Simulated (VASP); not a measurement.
# TlC4F5 (a cell with a defect) in VASP: single point with PBE

Aim: the single point of TlC4F5 (a cell with a defect) with PBE.

All numbers are computed with VASP 6.6.1; they aren't measurements. Logs are shortened: lines on timing, memory, paths and dates and some standing lists are left out, and cuts for length are marked.

### 1 The cell of the first run

The cell holds a defect, 10 atoms: a = 5.041 Å, b = 5.780 Å, c = 6.337 Å, α = 103.34°, β = 108.24°, γ = 107.40°.

### 2 Single point, PBE

The input, INCAR:

```
SYSTEM = TlC4F5
ALGO     = Normal         ! electronic algorithm
EDIFF    = 1E-6           ! SCF threshold, eV
ENCUT    = 1010           ! plane-wave cutoff, eV
GGA      = PE             ! functional
GGA_COMPAT= .FALSE.      
ISIF     = 2              ! what is computed and relaxed
ISMEAR   = 0              ! smearing method
LASPH    = .TRUE.         ! aspherical terms in the spheres
LCHARG   = .FALSE.        ! write CHGCAR
LREAL    = .FALSE.        ! projectors in reciprocal space
LWAVE    = .FALSE.        ! write WAVECAR
NBANDS   = 43             ! bands
NELM     = 120            ! most SCF steps
PREC     = Accurate       ! precision mode
SIGMA    = 0.1            ! smearing width, eV
```

The input, KPOINTS:

```
k-points
0
G
  3 3 3
  0 0 0
```

The input, POSCAR:

```
TlC4F5
1.0
    5.0406820000     -0.0043730000      0.0734790000
   -1.7252050000      5.5165690000      0.0725880000
   -2.0670230000     -2.2514910000      5.5513900000
Tl C F
1 4 5
Direct
   -0.0035288843      0.9918942625      0.9962405232
    0.1867526044      0.1029121121      0.7694239499
    0.7783948059      0.8481844327      0.1946048317
    0.1955894007      0.3358678009      0.7342705727
    0.8249625346      0.6517947776      0.2575032737
    0.4190782545      0.0202677016      0.7640472669
    0.6080578343      1.0133581144      0.2457078100
    0.3932681249      0.4420118864      0.6410535546
    0.6973038765      0.5980160180      0.4077099648
   -0.0411092155      0.4081680148      0.7472882583
```

Potentials or basis: VASP PAW PBE potentials, release 64 (Tl_d, C_h, F_h).

Started as:

```
$ cat potpaw_PBE.64/Tl_d/POTCAR potpaw_PBE.64/C_h/POTCAR potpaw_PBE.64/F_h/POTCAR > POTCAR
$ mpirun -np 1 vasp_std > vasp.out
```

OUTCAR:

```text
SYSTEM = TlC4F5
   EDIFF = 1E-6
   ENCUT = 1010
   GGA = PE
   ISIF = 2
   ISMEAR = 0
   LASPH = .TRUE.
   LREAL = .FALSE.
   NELM = 120
   PREC = Accurate

 ion  position               nearest neighbor table
   1  0.996  0.992  0.996-   3 2.07   2 2.08
   2  0.187  0.103  0.769-   6 1.40   4 1.40   1 2.08
   3  0.778  0.848  0.195-   5 1.35   7 1.51   1 2.07
   4  0.196  0.336  0.734-   8 1.37  10 1.40   2 1.40
   5  0.825  0.652  0.258-   3 1.35   9 1.35
   6  0.419  0.020  0.764-   2 1.40
   7  0.608  0.013  0.246-   3 1.51
   8  0.393  0.442  0.641-   4 1.37
   9  0.697  0.598  0.408-   5 1.35
  10  0.959  0.408  0.747-   4 1.40

  LATTYP: Found a triclinic cell.
 ALAT       =     6.7506089727
 B/A-ratio  =     1.5769075537
 C/A-ratio  =     1.9720936252
 COS(alpha) =     0.0013105711
 COS(beta)  =     0.4606222102
 COS(gamma) =     0.8730380295

  Lattice vectors:

 A1 = (  -2.9736590000,   2.2558640000,  -5.6248690000)
 A2 = (  -4.6988640000,   7.7724330000,  -5.5522810000)
 A3 = (   2.5437740000,  -6.5257830000, -11.3214350000)

Analysis of symmetry for initial positions (statically):
=====================================================================
 Subroutine PRICEL returns:
 Original cell was already a primitive cell.

 Routine SETGRP: Setting up the symmetry group for a
 triclinic supercell.

 Subroutine GETGRP returns: Found  1 space group operations
 (whereof  1 operations were pure point group operations)
 out of a pool of  2 trial point group operations.

The static configuration has the point symmetry C_1 .

Analysis of symmetry for dynamics (positions and initial velocities):
=====================================================================
 Subroutine PRICEL returns:
 Original cell was already a primitive cell.

 Routine SETGRP: Setting up the symmetry group for a
 triclinic supercell.

 Subroutine GETGRP returns: Found  1 space group operations
 (whereof  1 operations were pure point group operations)
 out of a pool of  2 trial point group operations.

The dynamic configuration has the point symmetry C_1 .

 Subroutine INISYM returns: Found  1 space group operations
 (whereof  1 operations are pure point group operations),
 and found     1 'primitive' translations

----------------------------------------------------------------------------------------

                                     Primitive cell

  volume of cell :     156.2749

  direct lattice vectors                    reciprocal lattice vectors
     5.040682000 -0.004373000  0.073479000     0.197012214  0.060324766  0.097822247
    -1.725205000  5.516569000  0.072588000    -0.000903287  0.180033266  0.072680205
    -2.067023000 -2.251491000  5.551390000    -0.002595871 -0.003152518  0.177889935

  length of vectors
     5.041219427  5.780496072  6.337170247     0.228083497  0.194152530  0.177936803

  position of ions in fractional coordinates (direct lattice)
     0.996471116  0.991894262  0.996240523
     0.186752604  0.102912112  0.769423950
     0.778394806  0.848184433  0.194604832
     0.195589401  0.335867801  0.734270573
     0.824962535  0.651794778  0.257503274
     0.419078255  0.020267702  0.764047267
     0.608057834  0.013358114  0.245707810
     0.393268125  0.442011886  0.641053555
     0.697303877  0.598016018  0.407709965
     0.958890784  0.408168015  0.747288258

  ion indices of the primitive-cell ions
   primitive index   ion index
                 1           1
                 2           2
                 3           3
                 4           4
                 5           5
                 6           6
                 7           7
                 8           8
                 9           9
                10          10

----------------------------------------------------------------------------------------

 KPOINTS: k-points

Automatic generation of k-mesh.
 Grid dimensions read from file:
 generate k-points for:    3    3    3

 Generating k-lattice:

  Cartesian coordinates                     Fractional coordinates (reciprocal lattice)
     0.065670738  0.020108255  0.032607416     0.333333333  0.000000000  0.000000000
    -0.000301096  0.060011089  0.024226735    -0.000000000  0.333333333 -0.000000000
    -0.000865290 -0.001050839  0.059296645     0.000000000 -0.000000000  0.333333333

  Length of vectors
     0.076027832  0.064717510  0.059312268

  Shift w.r.t. Gamma in fractional coordinates (k-lattice)
     0.000000000  0.000000000  0.000000000

 Subroutine IBZKPT returns following result:
 ===========================================

 Found     14 irreducible k-points:

 Following reciprocal coordinates:
            Coordinates               Weight
  0.000000  0.000000  0.000000      1.000000
  0.333333  0.000000 -0.000000      2.000000
  0.000000  0.333333 -0.000000      2.000000
  0.333333  0.333333 -0.000000      2.000000
 -0.333333  0.333333  0.000000      2.000000
  0.000000  0.000000  0.333333      2.000000
  0.333333  0.000000  0.333333      2.000000
 -0.333333  0.000000  0.333333      2.000000
  0.000000  0.333333  0.333333      2.000000
  0.333333  0.333333  0.333333      2.000000
 -0.333333  0.333333  0.333333      2.000000
  0.000000 -0.333333  0.333333      2.000000
  0.333333 -0.333333  0.333333      2.000000
 -0.333333 -0.333333  0.333333      2.000000
   k-points           NKPTS =     14   k-points in BZ     NKDIM =     14   number of bands    NBANDS=     43
   number of dos      NEDOS =    301   number of ions     NIONS =     10
   total plane-waves  NPLWV = 226800
   dimension x,y,z NGX =    54 NGY =   60 NGZ =   70
   dimension x,y,z NGXF=   108 NGYF=  120 NGZF=  140
   ions per type =               1   4   5
   NGX,Y,Z   is equivalent  to a cutoff of  17.81, 17.26, 18.36 a.u.
   NGXF,Y,Z  is equivalent  to a cutoff of  35.62, 34.51, 36.73 a.u.
 SYSTEM =  TlC4F5
   PREC   = accura    normal or accurate (medium, high low for compatibility)
   ISTART =      0    job   : 0-new  1-cont  2-samecut
   ICHARG =      2    charge: 1-file 2-atom 10-const
   ISPIN  =      1    spin polarized calculation?
   LNONCOLLINEAR =      F non collinear calculations
   LSORBIT =      F    spin-orbit coupling
   LASPH  =      T    aspherical Exc in radial PAW
   ENCUT  = 1010.0 eV  74.23 Ry    8.62 a.u.  13.06 14.98 16.42*2*pi/ulx,y,z
   NELM   =    120;   NELMIN=  2; NELMDL= -5     # of ELM steps
   EDIFF  = 0.1E-05   stopping-criterion for ELM
   LREAL  =      F    real-space projection
[... 7 lines left out ...]
   TEBEG  =    0.0;   TEEND  =   0.0 temperature during run
   PSTRESS=    0.0 pullay stress
   NELECT =      64.0000    total number of electrons
   NUPDOWN=      -1.0000    fix difference up-down
   EMIN   =  10.00;   EMAX   =-10.00  energy-range for DOS
   EFERMI =   0.00;   METHOD = LEGACY
   ISMEAR =     0;   SIGMA  =   0.10  broadening in eV -4-tet -1-fermi 0-gaus
   EFERMI_NEDOS =   21; number of points for ismear=-14 and -15
   IALGO  =     38    algorithm
   IMIX   =      4    mixing-type and parameters
     AMIX     =   0.40;   BMIX     =  1.00
     AMIX_MAG =   1.60;   BMIX_MAG =  1.00
  volume/ion in A,a.u.               =      15.63       105.46
  Fermi-wavevector in a.u.,A,eV,Ry     =   1.215734  2.297404 20.109524  1.478008
  Thomas-Fermi vector in A             =   2.351111
   LORBIT       =      0    0 simple, 1 ext, 2 COOP (PROOUT), +10 PAW based schemes
   GGA     = PE    functional components
   LHFCALC =     F    Hartree Fock is set to
   AEXX    =    0.0000 exact exchange contribution
   IVDW    =     0    specifies the selected vdW correction
   LEPSILON=     F    determine dielectric tensor
   LRPA    =     F    only Hartree local field effects (RPA)
 non-spin polarized calculation
 Gauss-broadening in eV      SIGMA  =   0.10
  energy-cutoff  :     1010.00
  volume of cell :      156.27
 maximum number of plane-waves:     11404
 NGX is ok and might be reduce to    54
   NGX = 27   NGY = 29   NGZ = 33

 number of electron      64.0000002 magnetization

 Free energy of the ion-electron system (eV)
  ---------------------------------------------------
  ext. energy  EPLUGINS =         0.00000000
  ---------------------------------------------------
  free energy    TOTEN  =       -51.14441365 eV

  energy without entropy =      -51.14441365  energy(sigma->0) =      -51.14441365

 E-fermi :   1.9461     XC(G=0):  -8.3407

 val. band max:        1.3989914646   @ k =   0.3333   0.0000  -0.0000
 cond. band min:       3.4580131191   @ k =  -0.3333  -0.3333   0.3333
 fundamental gap:      2.0590216545
 Fermi energy:         1.9461011434

 k-point     1 :       0.0000    0.0000    0.0000
  band No.  band energies     occupation
      1     -25.8585      2.00000
      2     -24.9590      2.00000
      3     -24.7534      2.00000
      4     -24.0173      2.00000
      5     -22.7897      2.00000
      6     -13.5552      2.00000
[... 35 lines left out ...]
     42      10.6436      0.00000
     43      11.2324      0.00000

 k-point     2 :       0.3333    0.0000   -0.0000
  band No.  band energies     occupation
      1     -25.8201      2.00000
      2     -25.0109      2.00000
      3     -24.7489      2.00000
      4     -24.0160      2.00000
      5     -22.7885      2.00000
      6     -13.5237      2.00000
[... 35 lines left out ...]
     42      10.4676      0.00000
     43      10.5827      0.00000

 k-point     3 :       0.0000    0.3333   -0.0000
  band No.  band energies     occupation
      1     -25.8541      2.00000
      2     -24.9570      2.00000
      3     -24.7612      2.00000
      4     -24.0143      2.00000
      5     -22.7941      2.00000
      6     -13.5283      2.00000
[... 459 lines left out ...]
      6     -13.5062      2.00000
[... 35 lines left out ...]
     42      10.1908      0.00000
     43      10.5765      0.00000

 k-point    14 :      -0.3333   -0.3333    0.3333
  band No.  band energies     occupation
      1     -25.8163      2.00000
      2     -25.0091      2.00000
      3     -24.7558      2.00000
      4     -24.0131      2.00000
      5     -22.7928      2.00000
      6     -13.5031      2.00000
[... 35 lines left out ...]
     42      10.0074      0.00000
     43      10.4612      0.00000

------------------------ aborting loop because EDIFF is reached ----------------------------------------

  FORCE on cell =-STRESS in cart. coord.  units (eV):
  Direction    XX          YY          ZZ          XY          YZ          ZX
  --------------------------------------------------------------------------------------
  -------------------------------------------------------------------------------------
  Total       -7.6334567     -2.8283407      2.1269537      4.2476204     -1.4037979     -0.3873891
  in kB      -78.2605134    -28.9970072     21.8061741     43.5478925    -14.3921619     -3.9716301
  external PRESSURE =     -28.4837822 kB  Pullay stress =       0.0000000 kB

 VOLUME and BASIS-vectors are now :
 -----------------------------------------------------------------------------
  energy-cutoff  :     1010.00
  volume of cell :      156.27
      direct lattice vectors                 reciprocal lattice vectors
     5.040682000 -0.004373000  0.073479000     0.197012214  0.060324766  0.097822247
    -1.725205000  5.516569000  0.072588000    -0.000903287  0.180033266  0.072680205
    -2.067023000 -2.251491000  5.551390000    -0.002595871 -0.003152518  0.177889935

 POSITION                                       TOTAL-FORCE (eV/Angst)
 -----------------------------------------------------------------------------------
      1.25242      3.22447      5.67574        -0.371562     -0.861366      0.245078
     -0.82660     -1.16545      4.29257         0.707394      2.572731      0.397374
      2.05810      4.23751      1.19909        -0.300147      1.196217     -0.491875
     -1.11129      0.19878      4.11497         0.711023     -2.728612     -0.402856
      2.50163      3.01230      1.53743         0.131676      1.197092     -0.427779
      0.49817     -1.61027      4.27379        -1.256340      0.747871     -0.370546
      2.53410     -0.48218      1.40967         0.673899     -0.924772      0.099180
     -0.10529      0.99334      3.61972        -2.577988     -0.295815      0.586808
      1.64044      2.37799      2.35800        -0.651516     -1.221716      0.624307
      2.58463      0.56498      4.24858         2.933563      0.318370     -0.259692
 -----------------------------------------------------------------------------------
    total drift:                                0.001252     -0.000609      0.000153

  FREE ENERGIE OF THE ION-ELECTRON SYSTEM (eV)
  ---------------------------------------------------
  free  energy   TOTEN  =       -51.1444136457 eV

  energy  without entropy=      -51.1444136457  energy(sigma->0) =      -51.14441365
```

Run time: 4.5 min. Hardware: 1 thread of Intel Xeon Platinum 8488C (Sapphire Rapids), shared host; peak memory 0.63 GiB.

What came out:

```yaml
Free_energy: -51.1444 eV
Pressure: -2.8 GPa
Largest_force: 2.962 eV/Å
Band_gap_on_the_k_mesh: 2.06 eV
```

Forces in eV/Å, atoms in the order of the input:
```
Tl  -0.372 -0.861  0.245
C    0.707  2.573  0.397
C   -0.300  1.196 -0.492
C    0.711 -2.729 -0.403
C    0.132  1.197 -0.428
F   -1.256  0.748 -0.371
F    0.674 -0.925  0.099
F   -2.578 -0.296  0.587
F   -0.652 -1.222  0.624
F    2.934  0.318 -0.260
```

Caveat: the k points lie up to 0.47 Å⁻¹ apart; spin-orbit coupling is left out, which moves the levels of the heavy elements.
